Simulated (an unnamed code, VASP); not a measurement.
**Two plane-wave programs on MgTiN**

```
Mg Ti N
1.0
     3.33704    0.00000    0.00000
    -1.66852    2.88996    0.00000
     0.00000    0.00000    5.11710
Mg Ti N
1 1 1
Direct
  0.00000 0.00000 0.00000
  0.66667 0.33333 0.50000
  0.33333 0.66667 0.50000
```

Change from the starting cell: species swapped into the GdPPt type (P-6m2, No. 187).

Alike in both runs: task relaxation of cell and atoms; functional PBE; k mesh 18 × 18 × 10; occupations gaussian, width 0.1 eV; no spin polarisation.

|  | VASP | unnamed code |
| --- | --- | --- |
| version | VASP 6.6.1 | unnamed code |
| potentials or method | VASP PAW PBE potentials, release 64 (Mg, Ti_sv, N) | scalar-relativistic, plane waves, PAW |
| plane-wave cutoff (eV) | 600 | 420 |
| valence electrons in the cell | 19 | 27 |

|  | VASP | unnamed code | unnamed code less VASP |
| --- | --- | --- | --- |
| gap on the k mesh at the Fermi level, each at its own relaxed structure (eV) | none | none | - |
| relaxed volume (Å³/atom) | 16.79 | 16.81 | +0.021 |
| relaxed length of the cell vector where the two differ most in proportion (Å) | 5.250 | 5.265 | +0.0151 |

A gap of «none» marks a metal or a gap that the smearing closes. VASP's potentials hold 19 valence electrons a cell and the unnamed code's 27, so a difference there can come from the potentials and not from the codes.

Time and hardware:

|  | VASP | unnamed code |
| --- | --- | --- |
| wall time | not given | 5.9 min |
| run on | 1 core | 1 thread |
| processor | Intel Xeon 8259CL | Intel Xeon at 2.5 GHz (Skylake/Cascade Lake) |
| launch command | `mpirun -np 1 vasp_std > vasp.out` | `dft run input.yaml --threads 1 --pin off --max-ram 2560MiB --backend cpu --events-out ev --progress --plain --runs-dir out` |

Each run was timed once on a shared host, so it is rough. The unnamed code's time covers its whole relaxation, of 7 steps. The unnamed code was a development build.
